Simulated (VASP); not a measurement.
Here is a VASP 6.6.1 calculation.

File INCAR:

```
SYSTEM = Nd2BeCl
ALGO     = Normal         ! electronic algorithm
EDIFF    = 1E-7           ! SCF threshold, eV
EDIFFG   = -0.08          ! ionic threshold
ENCUT    = 600            ! plane-wave cutoff, eV
GGA      = PE             ! functional
GGA_COMPAT= .False.      
IBRION   = 2              ! ionic algorithm
ISIF     = 3              ! what is computed and relaxed
ISMEAR   = 0              ! smearing method
LASPH    = .True.         ! aspherical terms in the spheres
LCHARG   = .False.        ! write CHGCAR
LMAXMIX  = 6              ! l up to which the mixer works
LREAL    = .False.        ! projectors in reciprocal space
LWAVE    = .False.        ! write WAVECAR
NELM     = 200            ! most SCF steps
NELMIN   = 4            
NSW      = 36             ! ionic steps
PREC     = Accurate       ! precision mode
SIGMA    = 0.2            ! smearing width, eV
```

Contents of KPOINTS:

```
k-points
0
Gamma
  4 4 4
  0 0 0
```

Contents of POSCAR:

```
Nd2BeCl
1.0
    4.6246412800      0.0000000000      0.0000000000
    0.0000000000      4.6246412800      0.0000000000
    0.0000000000      0.0000000000      5.1124431200
Nd Be Cl
2 1 1
Direct
    0.0000000000      0.5000000000      0.0000000000
    0.5000000000      0.0000000000      0.0000000000
    0.0000000000      0.0000000000      0.5000000000
    0.0000000000      0.0000000000      0.0000000000
```

Potentials or basis: VASP PAW PBE potentials, release 64 (Nd_3, Be, Cl), 4f in core.

The run is started by

```bash
$ cat potpaw_PBE.64/Nd_3/POTCAR potpaw_PBE.64/Be/POTCAR potpaw_PBE.64/Cl/POTCAR > POTCAR
$ mpirun -np 1 vasp_std > vasp.out
```

Question: Estimate the band gap on the k mesh.

Answer: Zero (an odd number of electrons rules out a gap without spin polarisation).

Question: Estimate the space group after relaxing (to 0.1 Å).

Answer: P4/mmm (No. 123).

Question: Predict the relaxed volume.

Answer: 29.55 Å³/atom.

Final structure:
```
Nd Be Cl
1.0
     5.37014    0.00000    0.00000
     0.00000    5.37014    0.00000
     0.00000    0.00000    4.09849
Nd Be Cl
2 1 1
Direct
  0.00000 0.50000 0.00000
  0.50000 0.00000 0.00000
  0.00000 0.00000 0.50000
  0.00000 0.00000 0.00000
```

Caveat: a cell axis changed by over 15 % at a fixed basis, so the end point is rough; spin-orbit coupling is left out, which moves the levels of the heavy elements; the 4f electrons are frozen in the core, so they carry no moment and show no levels; the run has no spin polarisation. Spin polarisation is off, so any magnetic state and its effect on volume and gap are missing.

The PBE cell relaxation behind this (4 atoms in its input) took 23 min (wall time) on one MPI rank of AMD EPYC 7R43 (Zen 3). The host was shared with other jobs, which can slow a run.
